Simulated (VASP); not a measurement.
# Tc (Fm-3m) in VASP: single point with PBEsol

Aim: the single point of Tc with PBEsol.

Program: VASP 6.6.1. These are calculated values, not measurements. Logs are shortened: lines on timing, memory, paths and dates and some standing lists are left out, and cuts for length are marked.

## 1. The cell of the first run

It takes space group Fm-3m (No. 225, cubic). Conventional cell: a = 3.845 Å, b = 3.845 Å, c = 3.845 Å, α = 90.00°, β = 90.00°, γ = 90.00°. Within 3.6 Å of Tc (site symmetry m-3m) lie 12 Tc at 2.72 Å.

This isn't the form of Tc at room conditions, which is hcp.

## 2. Single point, PBEsol

File INCAR:

```
PREC = Accurate
ENCUT = 500
EDIFF = 1E-6
ISMEAR = 1
SIGMA = 0.1
LREAL = False
LASPH = True
NELM = 120
ALGO = Normal
ISIF = 2
LWAVE = False
LCHARG = True
GGA = PS
LELF = True
LVHAR = True
NBANDS = 12
GGA_COMPAT = False
```

File KPOINTS:

```
Automatic mesh
0
Gamma
  19 19 19
```

File POSCAR:

```
Tc
1.0
    0.0000000000      1.9225533651      1.9225533651
    1.9225533651      0.0000000000      1.9225533651
    1.9225533651      1.9225533651      0.0000000000
Tc
1
Direct
    0.0000000000      0.0000000000      0.0000000000
```

Potentials or basis: VASP PAW PBE potentials, release 64 (Tc_pv).

The run is started by

```sh
> cat potpaw_PBE.64/Tc_pv/POTCAR > POTCAR
> mpirun -np 1 vasp_std > vasp.out
```

OUTCAR:

```text
PREC = Accurate
   ENCUT = 500
   EDIFF = 1E-6
   ISMEAR = 1
   LREAL = False
   LASPH = True
   NELM = 120
   ISIF = 2
   GGA = PS

 ion  position               nearest neighbor table
   1  0.000  0.000  0.000-

  LATTYP: Found a face centered cubic cell.
 ALAT       =     3.8451067302

  Lattice vectors:

 A1 = (   0.0000000000,   1.9225533651,   1.9225533651)
 A2 = (   1.9225533651,   0.0000000000,   1.9225533651)
 A3 = (   1.9225533651,   1.9225533651,   0.0000000000)

Analysis of symmetry for initial positions (statically):
=====================================================================
 Subroutine PRICEL returns:
 Original cell was already a primitive cell.

 Routine SETGRP: Setting up the symmetry group for a
 face centered cubic supercell.

 Subroutine GETGRP returns: Found 48 space group operations
 (whereof 48 operations were pure point group operations)
 out of a pool of 48 trial point group operations.

The static configuration has the point symmetry O_h .

Analysis of symmetry for dynamics (positions and initial velocities):
=====================================================================
 Subroutine PRICEL returns:
 Original cell was already a primitive cell.

 Routine SETGRP: Setting up the symmetry group for a
 face centered cubic supercell.

 Subroutine GETGRP returns: Found 48 space group operations
 (whereof 48 operations were pure point group operations)
 out of a pool of 48 trial point group operations.

The dynamic configuration has the point symmetry O_h .

 Subroutine INISYM returns: Found 48 space group operations
 (whereof 48 operations are pure point group operations),
 and found     1 'primitive' translations

----------------------------------------------------------------------------------------

                                     Primitive cell

  volume of cell :      14.2123

  direct lattice vectors                    reciprocal lattice vectors
     0.000000000  1.922553365  1.922553365    -0.260070804  0.260070804  0.260070804
     1.922553365  0.000000000  1.922553365     0.260070804 -0.260070804  0.260070804
     1.922553365  1.922553365  0.000000000     0.260070804  0.260070804 -0.260070804

  length of vectors
     2.718901043  2.718901043  2.718901043     0.450455847  0.450455847  0.450455847

  position of ions in fractional coordinates (direct lattice)
     0.000000000  0.000000000  0.000000000

  ion indices of the primitive-cell ions
   primitive index   ion index
                 1           1

----------------------------------------------------------------------------------------

[... 81 lines left out ...]
   NUPDOWN=      -1.0000    fix difference up-down
   EMIN   =  10.00;   EMAX   =-10.00  energy-range for DOS
   EFERMI =   0.00;   METHOD = LEGACY
   ISMEAR =     1;   SIGMA  =   0.10  broadening in eV -4-tet -1-fermi 0-gaus
   EFERMI_NEDOS =   21; number of points for ismear=-14 and -15
   IALGO  =     38    algorithm
   IMIX   =      4    mixing-type and parameters
     AMIX     =   0.40;   BMIX     =  1.00
     AMIX_MAG =   1.60;   BMIX_MAG =  1.00
  volume/ion in A,a.u.               =      14.21        95.91
  Fermi-wavevector in a.u.,A,eV,Ry     =   1.589160  3.003076 34.360542  2.525429
  Thomas-Fermi vector in A             =   2.688052
   LORBIT       =      0    0 simple, 1 ext, 2 COOP (PROOUT), +10 PAW based schemes
   GGA     = PS    functional components
   LHFCALC =     F    Hartree Fock is set to
   AEXX    =    0.0000 exact exchange contribution
   IVDW    =     0    specifies the selected vdW correction
   LEPSILON=     F    determine dielectric tensor
   LRPA    =     F    only Hartree local field effects (RPA)
 non-spin polarized calculation
 Methfessel and Paxton  Order N= 1 SIGMA  =   0.10
  energy-cutoff  :      500.00
  volume of cell :       14.21
 maximum number of plane-waves:       372
   NGX =  9   NGY =  9   NGZ =  9

 number of electron      12.9999996 magnetization

 Free energy of the ion-electron system (eV)
  ---------------------------------------------------
  ext. energy  EPLUGINS =         0.00000000
  ---------------------------------------------------
  free energy    TOTEN  =       -11.19033627 eV

  energy without entropy =      -11.18995563  energy(sigma->0) =      -11.19020939

 E-fermi :  12.8155     XC(G=0): -13.9850

 val. band max:       12.8151827694   @ k =  -0.1579   0.1053   0.0000
 cond. band min:      12.8224660612   @ k =  -0.4737   0.4211   0.1053
 fundamental gap:      0.0072832918
 Fermi energy:        12.8154685484

 k-point     1 :       0.0000    0.0000    0.0000
  band No.  band energies     occupation
      1     -25.4541      2.00000
      2     -25.4541      2.00000
      3     -25.4541      2.00000
      4       5.2230      2.00000
      5      10.9949      2.00000
      6      10.9949      2.00000
      7      10.9949      2.00000
      8      13.6635     -0.00000
      9      13.6635     -0.00000
     10      26.8233      0.00000
     11      32.4508      0.00000
     12      32.4508      0.00000
[... 331 lines left out ...]
 k-point    24 :      -0.2632    0.0526    0.0000
  band No.  band energies     occupation
      1     -26.2579      2.00000
      2     -25.6000      2.00000
      3     -25.5448      2.00000
      4       7.3897      2.00000
      5      10.7046      2.00000
      6      11.3057      2.00000
      7      11.3984      2.00000
      8      13.6887     -0.00000
      9      14.5845     -0.00000
     10      26.8464      0.00000
     11      29.8643      0.00000
     12      35.8688      0.00000

 [... further k-points ...]

------------------------ aborting loop because EDIFF is reached ----------------------------------------

  FORCE on cell =-STRESS in cart. coord.  units (eV):
  Direction    XX          YY          ZZ          XY          YZ          ZX
  --------------------------------------------------------------------------------------
  -------------------------------------------------------------------------------------
  Total       -0.3525440     -0.3525440     -0.3525440      0.0000000     -0.0000000      0.0000000
  in kB      -39.7428188    -39.7428188    -39.7428188      0.0000000     -0.0000000      0.0000000
  external PRESSURE =     -39.7428188 kB  Pullay stress =       0.0000000 kB

 VOLUME and BASIS-vectors are now :
 -----------------------------------------------------------------------------
  energy-cutoff  :      500.00
  volume of cell :       14.21
      direct lattice vectors                 reciprocal lattice vectors
     0.000000000  1.922553365  1.922553365    -0.260070804  0.260070804  0.260070804
     1.922553365  0.000000000  1.922553365     0.260070804 -0.260070804  0.260070804
     1.922553365  1.922553365  0.000000000     0.260070804  0.260070804 -0.260070804

 POSITION                                       TOTAL-FORCE (eV/Angst)
 -----------------------------------------------------------------------------------
      0.00000      0.00000      0.00000        -0.000000     -0.000000      0.000000
 -----------------------------------------------------------------------------------
    total drift:                                0.000000     -0.000000      0.000000

  FREE ENERGIE OF THE ION-ELECTRON SYSTEM (eV)
  ---------------------------------------------------
  free  energy   TOTEN  =       -11.1903362741 eV

  energy  without entropy=      -11.1899556278  energy(sigma->0) =      -11.19020939
```

OSZICAR:

```text
N       E                     dE             d eps       ncg     rms          rms(c)
DAV:   1     0.114289049513E+03    0.11429E+03   -0.77154E+03  5308   0.101E+03
DAV:   2    -0.103348162936E+02   -0.12462E+03   -0.12132E+03  5756   0.308E+02
DAV:   3    -0.120423234668E+02   -0.17075E+01   -0.17038E+01  5888   0.414E+01
DAV:   4    -0.120491773864E+02   -0.68539E-02   -0.68537E-02  5812   0.289E+00
DAV:   5    -0.120492277299E+02   -0.50343E-04   -0.50344E-04  5888   0.237E-01    0.180E+01
DAV:   6    -0.112869993632E+02    0.76223E+00   -0.10116E+00  5424   0.134E+01    0.544E+00
DAV:   7    -0.111967587909E+02    0.90241E-01   -0.15677E-01  5872   0.504E+00    0.660E-01
DAV:   8    -0.111903342619E+02    0.64245E-02   -0.51994E-03  5340   0.893E-01    0.142E-01
DAV:   9    -0.111903320214E+02    0.22405E-05   -0.68979E-05  6392   0.108E-01    0.156E-02
DAV:  10    -0.111903363594E+02   -0.43380E-05   -0.30614E-06  5448   0.191E-02    0.284E-03
DAV:  11    -0.111903362741E+02    0.85281E-07   -0.30564E-08  3244   0.208E-03
   1 F= -.11190336E+02 E0= -.11190209E+02  d E =-.380646E-03
```

Run time: 22 s. Hardware: 1 thread of Intel Xeon 8481C, shared host; peak memory 0.15 GiB.

What came out:

| Quantity | Value |
| --- | --- |
| Free energy | -11.1903 eV |
| Pressure | -4.0 GPa |
| Band gap on the k mesh | zero (an odd number of electrons rules out a gap without spin polarisation) |

Caveat: the cell stands under tension; the PAW data sets were made with another functional, which shifts forces and pressure a little.
